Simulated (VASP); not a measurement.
Here is a VASP 6.6.1 calculation.

File INCAR:

```
SYSTEM = B3C2
  PREC = Accurate
  ENCUT = 600
  EDIFF = 1E-7
  ISMEAR = 0
  SIGMA = 0.1
  LREAL = Auto
  LASPH = .True.
  NELM = 80
  ALGO = Normal
  ISIF = 3
  LWAVE = .False.
  LCHARG = .False.
  GGA = PE
  IBRION = 2
  NSW = 100
  EDIFFG = -0.01
```

File KPOINTS:

```
regular mesh
0
Gamma
  6 6 6
  0 0 0
```

POSCAR

```
B3C2
1.0
    2.8727923241      1.6586074217      3.9145898654
   -2.8727923241      1.6586074217      3.9145898654
    0.0000000000     -3.3172148433      3.9145898654
B C
9 6
Direct
    0.0128108459      0.3211109555      0.0128108459
    0.3211109555      0.0128108459      0.0128108459
    0.0128108459      0.0128108459      0.3211109555
    0.6757612830      0.2000374264      0.2000374264
    0.2000374264      0.2000374264      0.6757612830
    0.7968600930      0.2720788861      0.7968600930
    0.2720788861      0.7968600930      0.7968600930
    0.7968600930      0.7968600930      0.2720788861
    0.2000374264      0.6757612830      0.2000374264
    0.0461677747      0.5978912107      0.0461677747
    0.5978912107      0.0461677747      0.0461677747
    0.0461677747      0.0461677747      0.5978912107
    0.5073780482      0.5073780482      0.5073780482
    0.3953989999      0.3953989999      0.3953989999
    0.6186283364      0.6186283364      0.6186283364
```

Potentials or basis: VASP PAW PBE potentials, release 64 (B, C).

Command:

```sh
$ cat potpaw_PBE.64/B/POTCAR potpaw_PBE.64/C/POTCAR > POTCAR
$ mpirun -np 1 vasp_std > vasp.out
```

Task: Estimate the relaxed cell.

Result: a = 5.128 Å, b = 5.128 Å, c = 5.128 Å, α = 68.09°, β = 68.09°, γ = 68.09°.

Task: Predict the space group after relaxing (to 0.1 Å).

Result: R3m (No. 160).

Forces on the atoms (eV/Å):
```
B   -0.006  0.003  0.003
B    0.006  0.003  0.003
B    0.000 -0.007  0.003
B    0.003  0.002 -0.003
B    0.000 -0.003 -0.003
B    0.000  0.000 -0.001
B    0.000  0.000 -0.001
B    0.000  0.001 -0.001
B   -0.003  0.002 -0.003
C    0.007 -0.004 -0.004
C   -0.007 -0.004 -0.004
C    0.000  0.008 -0.004
C    0.000  0.000  0.005
C    0.000  0.000  0.000
C    0.000  0.000  0.009
```

Caveat: an odd number of electrons without spin polarisation forces a metal; a magnetic or distorted state may lie lower.

Cost: the PBE cell relaxation behind this (15 atoms in its input) took 12 min on one MPI rank of Intel Xeon Platinum 8488C (Sapphire Rapids). The host was shared with other jobs, which can slow a run.
